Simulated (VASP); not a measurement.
In3Cu: single point with LDA

The system is In3Cu.

```
In Cu
1.0
     4.33738    0.00000    0.00000
     0.00000    4.33738    0.00000
     0.00000    0.00000    4.33738
In Cu
3 1
Cartesian
  0.0000 2.1687 2.1687
  2.1687 0.0000 2.1687
  2.1687 2.1687 0.0000
  0.0000 0.0000 0.0000
```

* Program: VASP 6.6.1
* Task: single point
* Functional: LDA
* Potentials or basis: VASP PAW LDA potentials, release 64 (In_d, Cu)
* Cutoff: 600 eV
* k mesh: 5 × 5 × 5
* Occupations: fermi-dirac, width 0.1 eV
* Spin: no spin polarisation

```json
{
 "Pressure": "0.3 GPa",
 "Band gap on the k mesh": "zero (bands 25 and 26 overlap by 3.07 eV)"
}
```

Levels at points of the mesh, in eV from the Fermi level:
```tsv
k point	band 22	band 23	band 24	band 25	band 26	band 27	band 28	band 29
(0.00, 0.00, 0.00)	-2.18	-2.18	-2.18	-0.55	-0.55	0.62	5.28	5.28
```

Run time: 47 s on 1 thread of Intel Xeon 8481C, with other jobs on the host, peak memory 0.18 GiB.

Caveat: spin-orbit coupling is left out, which moves the levels of the heavy elements.
